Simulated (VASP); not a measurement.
# SnTe2 in VASP: single point with PBEsol

Aim: the single point of SnTe2 with PBEsol.

Program: VASP 6.6.1. These are calculated values, not measurements. Logs are shortened: lines on timing, memory, paths and dates and some standing lists are left out, and cuts for length are marked.

### Step 1. The cell of the first run

The typed cell holds 6 atoms: a = 5.589 Å, b = 7.760 Å, c = 7.760 Å, α = 133.70°, β = 121.26°, γ = 84.85°.

### Step 2. Single point, PBEsol

File INCAR:

```
SYSTEM = SnTe2
PREC = Accurate
ENCUT = 520
EDIFF = 1E-6
ISMEAR = -1
SIGMA = 0.05
LREAL = .False.
LASPH = .True.
NELM = 100
ALGO = Normal
ISIF = 2
LWAVE = .False.
LCHARG = .False.
GGA = PS
NBANDS = 35
```

File KPOINTS:

```
regular mesh
0
Gamma
  4 4 4
  0 0 0
```

File POSCAR:

```
SnTe2
1.0
   -3.0419630793      2.2197838317      4.1292738966
    3.0549952150     -4.4423768486      5.5812563799
    3.0464776339      4.4362144312     -5.5912429474
Sn Te
2 4
Direct
    0.7254931523      0.2090893620      0.5195136296
    0.0534283416      0.0488666450      0.0076796119
    0.4172405195     -0.1008073113      0.5211608548
    0.7168303631      0.7261015412     -0.0061811860
    0.3616804116      0.3587605594      0.0060303065
    1.0620920414      0.5318554951      0.5333768501
```

Potentials or basis: VASP PAW PBE potentials, release 64 (Sn_d, Te).

Run with:

```console
> cat potpaw_PBE.64/Sn_d/POTCAR potpaw_PBE.64/Te/POTCAR > POTCAR
> mpirun -np 1 vasp_std > vasp.out
```

OUTCAR:

```text
SYSTEM = SnTe2
   PREC = Accurate
   ENCUT = 520
   EDIFF = 1E-6
   ISMEAR = -1
   LREAL = .False.
   LASPH = .True.
   NELM = 100
   ISIF = 2
   GGA = PS

 ion  position               nearest neighbor table
   1  0.725  0.209  0.520-   5 3.00   4 3.06   4 3.06   3 3.09   2 3.16   6 3.18
   2  0.053  0.049  0.008-   3 3.00   6 3.06   6 3.06   5 3.09   1 3.16   4 3.18
   3  0.417  0.899  0.521-   2 3.00   5 3.07   5 3.07   1 3.09   4 3.25
   4  0.717  0.726  0.994-   6 2.90   1 3.06   1 3.06   2 3.18   3 3.25
   5  0.362  0.359  0.006-   1 3.00   3 3.07   3 3.07   2 3.09   6 3.25
   6  0.062  0.532  0.533-   4 2.90   2 3.06   2 3.06   1 3.18   5 3.25

  LATTYP: Found a triclinic cell.
 ALAT       =     5.5883135109
 B/A-ratio  =     1.0918292472
 C/A-ratio  =     1.2194496639
 COS(alpha) =     0.0000271394
 COS(beta)  =     0.2291184396
 COS(gamma) =     0.5458759889

  Lattice vectors:

 A1 = (   3.0595097696,   2.2136214143,   4.1192873291)
 A2 = (   6.1014728489,  -0.0061624174,  -0.0099865675)
 A3 = (   0.0045145546,   6.6559982629,  -1.4619690508)

Analysis of symmetry for initial positions (statically):
=====================================================================
 Subroutine PRICEL returns:
 Original cell was already a primitive cell.

 Routine SETGRP: Setting up the symmetry group for a
 triclinic supercell.

 Subroutine GETGRP returns: Found  2 space group operations
 (whereof  1 operations were pure point group operations)
 out of a pool of  2 trial point group operations.

The static configuration has the point symmetry C_1 .
 The point group associated with its full space group is S_2 .

Analysis of symmetry for dynamics (positions and initial velocities):
=====================================================================
 Subroutine PRICEL returns:
 Original cell was already a primitive cell.

 Routine SETGRP: Setting up the symmetry group for a
 triclinic supercell.

 Subroutine GETGRP returns: Found  2 space group operations
 (whereof  1 operations were pure point group operations)
 out of a pool of  2 trial point group operations.

The dynamic configuration has the point symmetry C_1 .
 The point group associated with its full space group is S_2 .

 Subroutine INISYM returns: Found  2 space group operations
 (whereof  1 operations are pure point group operations),
 and found     1 'primitive' translations

----------------------------------------------------------------------------------------

                                     Primitive cell

  volume of cell :     187.2668

  direct lattice vectors                    reciprocal lattice vectors
    -3.041963079  2.219783832  4.129273897     0.000420566  0.182009794  0.144639703
     3.054995215 -4.442376849  5.581256380     0.164095791  0.023648686  0.108173586
     3.046477634  4.436214431 -5.591242947     0.164113297  0.158025269  0.035949336

  length of vectors
     5.588549235  7.760034189  7.760349357     0.232483087  0.197960132  0.230645865

  position of ions in fractional coordinates (direct lattice)
     0.725493152  0.209089362  0.519513630
     0.053428342  0.048866645  0.007679612
     0.417240519  0.899192689  0.521160855
     0.716830363  0.726101541  0.993818814
     0.361680412  0.358760559  0.006030307
     0.062092041  0.531855495  0.533376850

  ion indices of the primitive-cell ions
   primitive index   ion index
                 1           1
                 2           2
                 3           3
                 4           4
                 5           5
                 6           6

----------------------------------------------------------------------------------------

 KPOINTS: regular mesh

Automatic generation of k-mesh.
 Grid dimensions read from file:
 generate k-points for:    4    4    4

 Generating k-lattice:

  Cartesian coordinates                     Fractional coordinates (reciprocal lattice)
     0.000105142  0.045502448  0.036159926     0.250000000  0.000000000 -0.000000000
     0.041023948  0.005912172  0.027043397     0.000000000  0.250000000  0.000000000
     0.041028324  0.039506317  0.008987334     0.000000000 -0.000000000  0.250000000

  Length of vectors
     0.058120772  0.049490033  0.057661466

  Shift w.r.t. Gamma in fractional coordinates (k-lattice)
     0.000000000  0.000000000  0.000000000

 Subroutine IBZKPT returns following result:
 ===========================================

 Found     36 irreducible k-points:

 Following reciprocal coordinates:
            Coordinates               Weight
  0.000000  0.000000  0.000000      1.000000
  0.250000 -0.000000  0.000000      2.000000
  0.500000 -0.000000  0.000000      1.000000
 -0.000000  0.250000 -0.000000      2.000000
  0.250000  0.250000 -0.000000      2.000000
  0.500000  0.250000 -0.000000      2.000000
[... 16 lines left out ...]
  0.000000 -0.250000  0.250000      2.000000
  0.250000 -0.250000  0.250000      2.000000
 [... further k-points ...]
   k-points           NKPTS =     36   k-points in BZ     NKDIM =     36   number of bands    NBANDS=     35
   number of dos      NEDOS =    301   number of ions     NIONS =      6
   total plane-waves  NPLWV = 151200
   dimension x,y,z NGX =    42 NGY =   60 NGZ =   60
   dimension x,y,z NGXF=    84 NGYF=  120 NGZF=  120
   ions per type =               2   4
   NGX,Y,Z   is equivalent  to a cutoff of  12.49, 12.85, 12.85 a.u.
   NGXF,Y,Z  is equivalent  to a cutoff of  24.99, 25.71, 25.71 a.u.
 SYSTEM =  SnTe2
   PREC   = accura    normal or accurate (medium, high low for compatibility)
   ISTART =      0    job   : 0-new  1-cont  2-samecut
   ICHARG =      2    charge: 1-file 2-atom 10-const
   ISPIN  =      1    spin polarized calculation?
   LNONCOLLINEAR =      F non collinear calculations
   LSORBIT =      F    spin-orbit coupling
   LASPH  =      T    aspherical Exc in radial PAW
   ENCUT  =  520.0 eV  38.22 Ry    6.18 a.u.  10.39 14.43 14.43*2*pi/ulx,y,z
   NELM   =    100;   NELMIN=  2; NELMDL= -5     # of ELM steps
   EDIFF  = 0.1E-05   stopping-criterion for ELM
   LREAL  =      F    real-space projection
   EDIFFG = 0.1E-04   stopping-criterion for IOM
   NSW    =      0    number of steps for IOM
   IBRION =     -1    ionic relax: 0-MD 1-quasi-New 2-CG
   NFREE  =      0    steps in history (QN), initial steepest desc. (CG)
   ISIF   =      2    stress and relaxation
   ISYM   =      2    0-nonsym 1-usesym 2-fastsym
   POTIM  = 0.5000    time-step for ionic-motion
   TEBEG  =    0.0;   TEEND  =   0.0 temperature during run
   PSTRESS=    0.0 pullay stress
   NELECT =      52.0000    total number of electrons
   NUPDOWN=      -1.0000    fix difference up-down
   EMIN   =  10.00;   EMAX   =-10.00  energy-range for DOS
   EFERMI =   0.00;   METHOD = LEGACY
   ISMEAR =    -1;   SIGMA  =   0.05  broadening in eV -4-tet -1-fermi 0-gaus
   EFERMI_NEDOS =   21; number of points for ismear=-14 and -15
   IALGO  =     38    algorithm
   IMIX   =      4    mixing-type and parameters
     AMIX     =   0.40;   BMIX     =  1.00
     AMIX_MAG =   1.60;   BMIX_MAG =  1.00
  volume/ion in A,a.u.               =      31.21       210.62
  Fermi-wavevector in a.u.,A,eV,Ry     =   1.068044  2.018310 15.520401  1.140717
  Thomas-Fermi vector in A             =   2.203679
   LORBIT       =      0    0 simple, 1 ext, 2 COOP (PROOUT), +10 PAW based schemes
   GGA     = PS    functional components
   LHFCALC =     F    Hartree Fock is set to
   AEXX    =    0.0000 exact exchange contribution
   IVDW    =     0    specifies the selected vdW correction
   LEPSILON=     F    determine dielectric tensor
   LRPA    =     F    only Hartree local field effects (RPA)
 non-spin polarized calculation
  energy-cutoff  :      520.00
  volume of cell :      187.27
 maximum number of plane-waves:      5072
 NGX is ok and might be reduce to    42
   NGX = 21   NGY = 29   NGZ = 29

 number of electron      51.9999999 magnetization

 Free energy of the ion-electron system (eV)
  ---------------------------------------------------
  ext. energy  EPLUGINS =         0.00000000
  ---------------------------------------------------
  free energy    TOTEN  =       -23.47011646 eV

  energy without entropy =      -23.45331482  energy(sigma->0) =      -23.46171564

 E-fermi :   6.6836     XC(G=0):  -9.6342

 val. band max:        6.6053179386   @ k =   0.5000  -0.0000   0.0000
 cond. band min:       6.6870899395   @ k =   0.2500   0.5000   0.2500
 fundamental gap:      0.0817720009
 Fermi energy:         6.6835821829

 k-point     1 :       0.0000    0.0000    0.0000
  band No.  band energies     occupation
      1     -14.9653      2.00000
      2     -14.9265      2.00000
      3     -14.9204      2.00000
      4     -14.9132      2.00000
      5     -14.9101      2.00000
      6     -14.9009      2.00000
[... 27 lines left out ...]
     34      11.5356      0.00000
     35      11.5911      0.00000

 k-point     2 :       0.2500   -0.0000    0.0000
  band No.  band energies     occupation
      1     -14.9648      2.00000
      2     -14.9276      2.00000
      3     -14.9214      2.00000
      4     -14.9128      2.00000
      5     -14.9083      2.00000
      6     -14.9020      2.00000
[... 27 lines left out ...]
     34      11.4034      0.00000
     35      11.5193      0.00000

 k-point     3 :       0.5000   -0.0000    0.0000
  band No.  band energies     occupation
      1     -14.9645      2.00000
      2     -14.9290      2.00000
      3     -14.9223      2.00000
      4     -14.9120      2.00000
      5     -14.9055      2.00000
      6     -14.9044      2.00000
[... 27 lines left out ...]
     34      11.4167      0.00000
     35      11.7563      0.00000

 k-point     4 :      -0.0000    0.2500   -0.0000
  band No.  band energies     occupation
      1     -14.9645      2.00000
      2     -14.9253      2.00000
      3     -14.9208      2.00000
      4     -14.9132      2.00000
      5     -14.9091      2.00000
      6     -14.9020      2.00000
[... 27 lines left out ...]
     34      10.9165      0.00000
     35      10.9953      0.00000

 k-point     5 :       0.2500    0.2500   -0.0000
  band No.  band energies     occupation
      1     -14.9640      2.00000
      2     -14.9265      2.00000
      3     -14.9217      2.00000
      4     -14.9126      2.00000
      5     -14.9066      2.00000
      6     -14.9038      2.00000
[... 638 lines left out ...]
 k-point    22 :      -0.2500    0.5000    0.2500
  band No.  band energies     occupation
      1     -14.9636      2.00000
      2     -14.9253      2.00000
      3     -14.9208      2.00000
      4     -14.9128      2.00000
      5     -14.9068      2.00000
      6     -14.9039      2.00000
[... 27 lines left out ...]
     34      11.1802      0.00000
     35      11.3523      0.00000

 k-point    23 :       0.0000   -0.2500    0.2500
  band No.  band energies     occupation
      1     -14.9659      2.00000
      2     -14.9273      2.00000
      3     -14.9213      2.00000
      4     -14.9131      2.00000
      5     -14.9104      2.00000
      6     -14.9003      2.00000
[... 27 lines left out ...]
     34      11.3796      0.00000
     35      11.6287      0.00000

 k-point    24 :       0.2500   -0.2500    0.2500
  band No.  band energies     occupation
      1     -14.9655      2.00000
      2     -14.9287      2.00000
      3     -14.9221      2.00000
      4     -14.9125      2.00000
      5     -14.9090      2.00000
      6     -14.9012      2.00000
[... 27 lines left out ...]
     34      11.2111      0.00000
     35      11.3095      0.00000

 [... further k-points ...]

------------------------ aborting loop because EDIFF is reached ----------------------------------------

  FORCE on cell =-STRESS in cart. coord.  units (eV):
  Direction    XX          YY          ZZ          XY          YZ          ZX
  --------------------------------------------------------------------------------------
  -------------------------------------------------------------------------------------
  Total        0.0374022      0.0299619      0.0320005      0.0000634      0.0070874      0.0003087
  in kB        0.3199974      0.2563413      0.2737830      0.0005422      0.0606367      0.0026411
  external PRESSURE =       0.2833739 kB  Pullay stress =       0.0000000 kB

 VOLUME and BASIS-vectors are now :
 -----------------------------------------------------------------------------
  energy-cutoff  :      520.00
  volume of cell :      187.27
      direct lattice vectors                 reciprocal lattice vectors
    -3.041963079  2.219783832  4.129273897     0.000420566  0.182009794  0.144639703
     3.054995215 -4.442376849  5.581256380     0.164095791  0.023648686  0.108173586
     3.046477634  4.436214431 -5.591242947     0.164113297  0.158025269  0.035949336

 POSITION                                       TOTAL-FORCE (eV/Angst)
 -----------------------------------------------------------------------------------
      0.01453      2.98626      1.25801        -0.000059     -0.008928     -0.000026
      0.01016     -0.06442      0.45042         0.000059      0.008928      0.000026
      3.06550     -0.75639      3.82759         0.000020     -0.006661     -0.007156
      3.06531      2.77439      1.45587         0.000214      0.011152      0.002284
      0.01416     -0.76415      3.46210        -0.000020      0.006661      0.007156
      3.06085      0.14130      0.24258        -0.000214     -0.011152     -0.002284
 -----------------------------------------------------------------------------------
    total drift:                                0.002856     -0.003246      0.002896

  FREE ENERGIE OF THE ION-ELECTRON SYSTEM (eV)
  ---------------------------------------------------
  free  energy   TOTEN  =       -23.4701164568 eV

  energy  without entropy=      -23.4533148158  energy(sigma->0) =      -23.46171564
```

It took 4.1 min on 1 thread of Intel Xeon 6975P-C (Granite Rapids), shared host; peak memory 0.49 GiB.

Results:

```yaml
Free_energy: -23.4701 eV
Pressure: 0.0 GPa
Largest_force: 0.011 eV/Å
Band_gap_on_the_k_mesh: zero (band 26 reaches 7.10 eV, above the bottom of band 27 at 5.96 eV)
```

Forces in eV/Å, atoms in the order of the input:
```
Sn   0.000 -0.009  0.000
Sn   0.000  0.009  0.000
Te   0.000 -0.007 -0.007
Te   0.000  0.011  0.002
Te   0.000  0.007  0.007
Te   0.000 -0.011 -0.002
```

Caveat: the k points lie up to 0.37 Å⁻¹ apart; the PAW data sets were made with another functional, which shifts forces and pressure a little; spin-orbit coupling is left out, which moves the levels of the heavy elements.
